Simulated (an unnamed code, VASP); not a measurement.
# Two plane-wave programs on SbP2

```xyz
6
Lattice="2.7984 -2.9058 0.0000 2.7984 2.9058 0.0000 -1.0148 0.0000 6.3482" Properties=species:S:1:pos:R:3 pbc="T T T"
Sb    1.3992    1.4529    0.0000
Sb    0.8918   -1.4529    3.1741
P     1.3265    0.8550    2.4000
P     3.7630    0.8550    0.7741
P     3.2556   -0.8550    3.9482
P     0.8191   -0.8550    5.5741
```

Alike in both runs: task relaxation of cell and atoms; functional PBE; k mesh 4 × 4 × 4; occupations gaussian, width 0.1 eV; no spin polarisation.

|  | VASP | unnamed code |
| --- | --- | --- |
| version | VASP 6.6.1 | unnamed code |
| potentials or method | VASP PAW PBE potentials, release 64 (Sb, P), cutoff 600 eV | scalar-relativistic, plane waves, PAW |
| valence electrons in the cell | 30 | 50 |

VASP gave:

| Item | Value |
| --- | --- |
| gap on the k mesh at the Fermi level, each at its own relaxed structure (eV) | none |
| relaxed volume (Å³/atom) | 24.19 |
| relaxed cell length with the largest relative difference (Å) | 4.768 |

Question: Which values does the unnamed code return?

Answer: gap on the k mesh at the Fermi level, each at its own relaxed structure (eV): none; relaxed volume (Å³/atom): 24.19; relaxed cell length with the largest relative difference (Å): 4.780.

A gap of «none» marks a metal or a gap that the smearing closes. VASP's potentials hold 30 valence electrons a cell and the unnamed code's 50, so a difference there can come from the potentials and not from the codes.

The k mesh is coarse, so the values compare programs but aren't converged. Neither program's run includes spin-orbit coupling. Noted on VASP's run: the volume moved by over 15 %.

Cost of the runs:

- unnamed code: 78 s of wall time on 1 thread of an Arm Neoverse V2, started by `dft run input.yaml --threads 1 --pin off --max-ram 2560MiB --backend cpu --events-out ev --progress --plain --runs-dir out`.

Each run was timed once on a shared host, so it is rough. The unnamed code's time covers its whole relaxation, of 15 steps. The unnamed code was a development build. These times show the scale of the cost.
